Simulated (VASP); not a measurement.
# Zr2NbTe4 (P-42m) in VASP: single point with PBE

Aim: the single point of Zr2NbTe4 with PBE.

Everything below comes from runs of VASP 6.6.1. Logs are shortened: lines on timing, memory, paths and dates and some standing lists are left out, and cuts for length are marked.

### 1 The cell of the first run

Symmetry: P-42m, No. 111, tetragonal system. Conventional cell: a = 6.268 Å, b = 6.268 Å, c = 6.604 Å, α = 90.00°, β = 90.00°, γ = 90.00°. Within 3.7 Å of Zr (site symmetry 222) lie 4 Te at 2.82 Å and 2 Nb at 3.13 Å. Within 3.7 Å of Nb (site symmetry -42m) lie 4 Te at 2.80 Å and 4 Zr at 3.13 Å. Within 3.7 Å of Te (site symmetry m) lie 1 Nb at 2.80 Å and 2 Zr at 2.82 Å.

The cell was generated, and may not be a known phase.

### 2 Single point, PBE

INCAR

```
SYSTEM = Zr2NbTe4
PREC = Accurate
ENCUT = 500
EDIFF = 1E-6
ISMEAR = 0
SIGMA = 0.2
LREAL = .False.
LASPH = .True.
NELM = 120
ALGO = Normal
ISIF = 2
LWAVE = .False.
LCHARG = .False.
GGA = PE
NBANDS = 40
GGA_COMPAT = .False.
```

KPOINTS

```
regular mesh
0
Gamma
  3 3 3
  0 0 0
```

POSCAR

```
Zr2NbTe4
1.0
    6.2682513499      0.0000000000      0.0000000000
    0.0000000000      6.2682513499      0.0000000000
    0.0000000000      0.0000000000      6.6042899193
Zr Nb Te
2 1 4
Direct
    0.0000000000      0.5000000000      0.0000000000
    0.5000000000      0.0000000000      0.0000000000
    0.0000000000      0.0000000000      0.0000000000
    0.2470017123      0.7529982877      0.2652160040
    0.7529982877      0.7529982877      0.7347839960
    0.2470017123      0.2470017123      0.7347839960
    0.7529982877      0.2470017123      0.2652160040
```

Potentials or basis: VASP PAW PBE potentials, release 64 (Zr_sv, Nb_sv, Te).

On the command line:

```sh
> cat potpaw_PBE.64/Zr_sv/POTCAR potpaw_PBE.64/Nb_sv/POTCAR potpaw_PBE.64/Te/POTCAR > POTCAR
> mpirun -np 1 vasp_std > vasp.out
```

OUTCAR:

```text
SYSTEM = Zr2NbTe4
   PREC = Accurate
   ENCUT = 500
   EDIFF = 1E-6
   ISMEAR = 0
   LREAL = .False.
   LASPH = .True.
   NELM = 120
   ISIF = 2
   GGA = PE

 ion  position               nearest neighbor table
   1  0.000  0.500  0.000-   4 2.82   5 2.82   6 2.82   7 2.82   3 3.13   3 3.13
   2  0.500  0.000  0.000-   4 2.82   5 2.82   6 2.82   7 2.82   3 3.13   3 3.13
   3  0.000  0.000  0.000-   4 2.80   5 2.80   6 2.80   7 2.80   1 3.13   2 3.13   1 3.13   2 3.13

   4  0.247  0.753  0.265-   3 2.80   2 2.82   1 2.82
   5  0.753  0.753  0.735-   3 2.80   2 2.82   1 2.82
   6  0.247  0.247  0.735-   3 2.80   2 2.82   1 2.82
   7  0.753  0.247  0.265-   3 2.80   2 2.82   1 2.82

  LATTYP: Found a simple tetragonal cell.
 ALAT       =     6.2682513499
 C/A-ratio  =     1.0536096194

  Lattice vectors:

 A1 = (   6.2682513499,   0.0000000000,   0.0000000000)
 A2 = (   0.0000000000,   6.2682513499,   0.0000000000)
 A3 = (   0.0000000000,   0.0000000000,   6.6042899193)

Analysis of symmetry for initial positions (statically):
=====================================================================
 Subroutine PRICEL returns:
 Original cell was already a primitive cell.

 Routine SETGRP: Setting up the symmetry group for a
 simple tetragonal supercell.

 Subroutine GETGRP returns: Found  8 space group operations
 (whereof  8 operations were pure point group operations)
 out of a pool of 16 trial point group operations.

The static configuration has the point symmetry D_2d.

Analysis of symmetry for dynamics (positions and initial velocities):
=====================================================================
 Subroutine PRICEL returns:
 Original cell was already a primitive cell.

 Routine SETGRP: Setting up the symmetry group for a
 simple tetragonal supercell.

 Subroutine GETGRP returns: Found  8 space group operations
 (whereof  8 operations were pure point group operations)
 out of a pool of 16 trial point group operations.

The dynamic configuration has the point symmetry D_2d.

 Subroutine INISYM returns: Found  8 space group operations
 (whereof  8 operations are pure point group operations),
 and found     1 'primitive' translations

----------------------------------------------------------------------------------------

                                     Primitive cell

  volume of cell :     259.4890

  direct lattice vectors                    reciprocal lattice vectors
     6.268251350  0.000000000  0.000000000     0.159534126  0.000000000  0.000000000
     0.000000000  6.268251350  0.000000000     0.000000000  0.159534126  0.000000000
     0.000000000  0.000000000  6.604289919     0.000000000  0.000000000  0.151416732

  length of vectors
     6.268251350  6.268251350  6.604289919     0.159534126  0.159534126  0.151416732

  position of ions in fractional coordinates (direct lattice)
     0.000000000  0.500000000  0.000000000
     0.500000000  0.000000000  0.000000000
     0.000000000  0.000000000  0.000000000
     0.247001712  0.752998288  0.265216004
     0.752998288  0.752998288  0.734783996
     0.247001712  0.247001712  0.734783996
     0.752998288  0.247001712  0.265216004

  ion indices of the primitive-cell ions
   primitive index   ion index
                 1           1
                 2           2
                 3           3
                 4           4
                 5           5
                 6           6
                 7           7

----------------------------------------------------------------------------------------

 KPOINTS: regular mesh

Automatic generation of k-mesh.
 Grid dimensions read from file:
 generate k-points for:    3    3    3

 Generating k-lattice:

  Cartesian coordinates                     Fractional coordinates (reciprocal lattice)
     0.053178042  0.000000000  0.000000000     0.333333333  0.000000000  0.000000000
     0.000000000  0.053178042  0.000000000     0.000000000  0.333333333  0.000000000
     0.000000000  0.000000000  0.050472244     0.000000000  0.000000000  0.333333333

  Length of vectors
     0.053178042  0.053178042  0.050472244

  Shift w.r.t. Gamma in fractional coordinates (k-lattice)
     0.000000000  0.000000000  0.000000000

 Subroutine IBZKPT returns following result:
 ===========================================

 Found      6 irreducible k-points:

 Following reciprocal coordinates:
            Coordinates               Weight
  0.000000  0.000000  0.000000      1.000000
  0.333333  0.000000  0.000000      4.000000
  0.333333  0.333333  0.000000      4.000000
  0.000000  0.000000  0.333333      2.000000
  0.333333  0.000000  0.333333      8.000000
  0.333333  0.333333  0.333333      8.000000
   k-points           NKPTS =      6   k-points in BZ     NKDIM =      6   number of bands    NBANDS=     40
   number of dos      NEDOS =    301   number of ions     NIONS =      7
   total plane-waves  NPLWV = 110592
   dimension x,y,z NGX =    48 NGY =   48 NGZ =   48
   dimension x,y,z NGXF=    96 NGYF=   96 NGZF=   96
   ions per type =               2   1   4
   NGX,Y,Z   is equivalent  to a cutoff of  12.73, 12.73, 12.08 a.u.
   NGXF,Y,Z  is equivalent  to a cutoff of  25.46, 25.46, 24.17 a.u.
 SYSTEM =  Zr2NbTe4
   PREC   = accura    normal or accurate (medium, high low for compatibility)
   ISTART =      0    job   : 0-new  1-cont  2-samecut
   ICHARG =      2    charge: 1-file 2-atom 10-const
   ISPIN  =      1    spin polarized calculation?
   LNONCOLLINEAR =      F non collinear calculations
   LSORBIT =      F    spin-orbit coupling
   LASPH  =      T    aspherical Exc in radial PAW
   ENCUT  =  500.0 eV  36.75 Ry    6.06 a.u.  11.43 11.43 12.04*2*pi/ulx,y,z
   NELM   =    120;   NELMIN=  2; NELMDL= -5     # of ELM steps
   EDIFF  = 0.1E-05   stopping-criterion for ELM
   LREAL  =      F    real-space projection
   EDIFFG = 0.1E-04   stopping-criterion for IOM
   NSW    =      0    number of steps for IOM
   IBRION =     -1    ionic relax: 0-MD 1-quasi-New 2-CG
   NFREE  =      0    steps in history (QN), initial steepest desc. (CG)
   ISIF   =      2    stress and relaxation
   ISYM   =      2    0-nonsym 1-usesym 2-fastsym
   POTIM  = 0.5000    time-step for ionic-motion
   TEBEG  =    0.0;   TEEND  =   0.0 temperature during run
   PSTRESS=    0.0 pullay stress
   NELECT =      61.0000    total number of electrons
   NUPDOWN=      -1.0000    fix difference up-down
   EMIN   =  10.00;   EMAX   =-10.00  energy-range for DOS
   EFERMI =   0.00;   METHOD = LEGACY
   ISMEAR =     0;   SIGMA  =   0.20  broadening in eV -4-tet -1-fermi 0-gaus
   EFERMI_NEDOS =   21; number of points for ismear=-14 and -15
   IALGO  =     38    algorithm
   IMIX   =      4    mixing-type and parameters
     AMIX     =   0.40;   BMIX     =  1.00
     AMIX_MAG =   1.60;   BMIX_MAG =  1.00
  volume/ion in A,a.u.               =      37.07       250.16
  Fermi-wavevector in a.u.,A,eV,Ry     =   1.010365  1.909314 13.889347  1.020838
  Thomas-Fermi vector in A             =   2.143350
   LORBIT       =      0    0 simple, 1 ext, 2 COOP (PROOUT), +10 PAW based schemes
   GGA     = PE    functional components
   LHFCALC =     F    Hartree Fock is set to
   AEXX    =    0.0000 exact exchange contribution
   IVDW    =     0    specifies the selected vdW correction
   LEPSILON=     F    determine dielectric tensor
   LRPA    =     F    only Hartree local field effects (RPA)
 non-spin polarized calculation
 Gauss-broadening in eV      SIGMA  =   0.20
  energy-cutoff  :      500.00
  volume of cell :      259.49
 maximum number of plane-waves:      6628
 NGX is ok and might be reduce to    48

 number of electron      61.0000005 magnetization

 Free energy of the ion-electron system (eV)
  ---------------------------------------------------
  ext. energy  EPLUGINS =         0.00000000
  ---------------------------------------------------
  free energy    TOTEN  =       -42.27652657 eV

  energy without entropy =      -42.07950371  energy(sigma->0) =      -42.17801514

 E-fermi :   4.5919     XC(G=0):  -8.4464

 val. band max:        4.5675448351   @ k =   0.0000   0.0000   0.0000
 cond. band min:       4.5935409781   @ k =   0.3333   0.3333   0.0000
 fundamental gap:      0.0259961430
 Fermi energy:         4.5918971038

 k-point     1 :       0.0000    0.0000    0.0000
  band No.  band energies     occupation
      1     -50.4738      2.00000
      2     -44.8825      2.00000
      3     -44.8811      2.00000
      4     -26.6250      2.00000
      5     -26.5529      2.00000
      6     -26.5529      2.00000
[... 32 lines left out ...]
     39       6.6525      0.00000
     40       6.9145      0.00000

 k-point     2 :       0.3333    0.0000    0.0000
  band No.  band energies     occupation
      1     -50.4737      2.00000
      2     -44.8822      2.00000
      3     -44.8815      2.00000
      4     -26.6248      2.00000
      5     -26.5528      2.00000
      6     -26.5430      2.00000
[... 32 lines left out ...]
     39       7.0771      0.00000
     40       7.3015      0.00000

 k-point     3 :       0.3333    0.3333    0.0000
  band No.  band energies     occupation
      1     -50.4737      2.00000
      2     -44.8821      2.00000
      3     -44.8818      2.00000
      4     -26.6247      2.00000
      5     -26.5429      2.00000
      6     -26.5429      2.00000
[... 32 lines left out ...]
     39       6.9140      0.00000
     40       7.1433      0.00000

 k-point     4 :       0.0000    0.0000    0.3333
  band No.  band energies     occupation
      1     -50.4738      2.00000
      2     -44.8825      2.00000
      3     -44.8811      2.00000
      4     -26.6250      2.00000
      5     -26.5529      2.00000
      6     -26.5529      2.00000
[... 32 lines left out ...]
     39       6.8637      0.00000
     40       7.4788      0.00000

 k-point     5 :       0.3333    0.0000    0.3333
  band No.  band energies     occupation
      1     -50.4738      2.00000
      2     -44.8822      2.00000
      3     -44.8815      2.00000
      4     -26.6248      2.00000
      5     -26.5528      2.00000
      6     -26.5430      2.00000
[... 32 lines left out ...]
     39       7.0882      0.00000
     40       7.2004      0.00000

 k-point     6 :       0.3333    0.3333    0.3333
  band No.  band energies     occupation
      1     -50.4737      2.00000
      2     -44.8821      2.00000
      3     -44.8818      2.00000
      4     -26.6247      2.00000
      5     -26.5429      2.00000
      6     -26.5429      2.00000
[... 32 lines left out ...]
     39       6.9402      0.00000
     40       7.2478      0.00000

------------------------ aborting loop because EDIFF is reached ----------------------------------------

  FORCE on cell =-STRESS in cart. coord.  units (eV):
  Direction    XX          YY          ZZ          XY          YZ          ZX
  --------------------------------------------------------------------------------------
  -------------------------------------------------------------------------------------
  Total       -0.1391033     -0.1391033      0.2819003      0.0000000      0.0000000      0.0000000
  in kB       -0.8588733     -0.8588733      1.7405530      0.0000000      0.0000000      0.0000000
  external PRESSURE =       0.0076021 kB  Pullay stress =       0.0000000 kB

 VOLUME and BASIS-vectors are now :
 -----------------------------------------------------------------------------
  energy-cutoff  :      500.00
  volume of cell :      259.49
      direct lattice vectors                 reciprocal lattice vectors
     6.268251350  0.000000000  0.000000000     0.159534126  0.000000000  0.000000000
     0.000000000  6.268251350  0.000000000     0.000000000  0.159534126  0.000000000
     0.000000000  0.000000000  6.604289919     0.000000000  0.000000000  0.151416732

 POSITION                                       TOTAL-FORCE (eV/Angst)
 -----------------------------------------------------------------------------------
      0.00000      3.13413      0.00000        -0.000000      0.000000      0.000000
      3.13413      0.00000      0.00000        -0.000000      0.000000     -0.000000
      0.00000      0.00000      0.00000        -0.000000      0.000000      0.000000
      1.54827      4.71998      1.75156         0.003102     -0.003102     -0.007011
      4.71998      4.71998      4.85273        -0.003102     -0.003102      0.007011
      1.54827      1.54827      4.85273         0.003102      0.003102      0.007011
      4.71998      1.54827      1.75156        -0.003102      0.003102     -0.007011
 -----------------------------------------------------------------------------------
    total drift:                               -0.000000     -0.000000     -0.000000

  FREE ENERGIE OF THE ION-ELECTRON SYSTEM (eV)
  ---------------------------------------------------
  free  energy   TOTEN  =       -42.2765265709 eV

  energy  without entropy=      -42.0795037093  energy(sigma->0) =      -42.17801514
```

Wall time 1.7 min (1 thread of Intel Xeon 8481C, shared host); peak memory 0.36 GiB.

What came out:

```
Free energy            : -42.2765 eV
Pressure               : 0.0 GPa
Largest force          : 0.008 eV/Å
Band gap on the k mesh : zero (an odd number of electrons rules out a gap without spin polarisation)
```

Forces on the atoms (eV/Å):
```
Zr   0.000  0.000  0.000
Zr   0.000  0.000  0.000
Nb   0.000  0.000  0.000
Te   0.003 -0.003 -0.007
Te  -0.003 -0.003  0.007
Te   0.003  0.003  0.007
Te  -0.003  0.003 -0.007
```

Levels at points of the mesh, in eV from the Fermi level:
```tsv
k point	band 29	band 30	band 31	band 32	band 33	band 34
(0.00, 0.00, 0.00)	-1.49	-0.48	-0.02	-0.02	0.69	0.93
```

Caveat: spin-orbit coupling is left out, which moves the levels of the heavy elements; this functional lacks dispersion, which binds layers or chains, so the pressure and a relaxed spacing across them are unreliable; an odd number of electrons without spin polarisation forces a metal; a magnetic or distorted state may lie lower.

The gap in the log of VASP goes by the Fermi energy; the results here count the filled bands.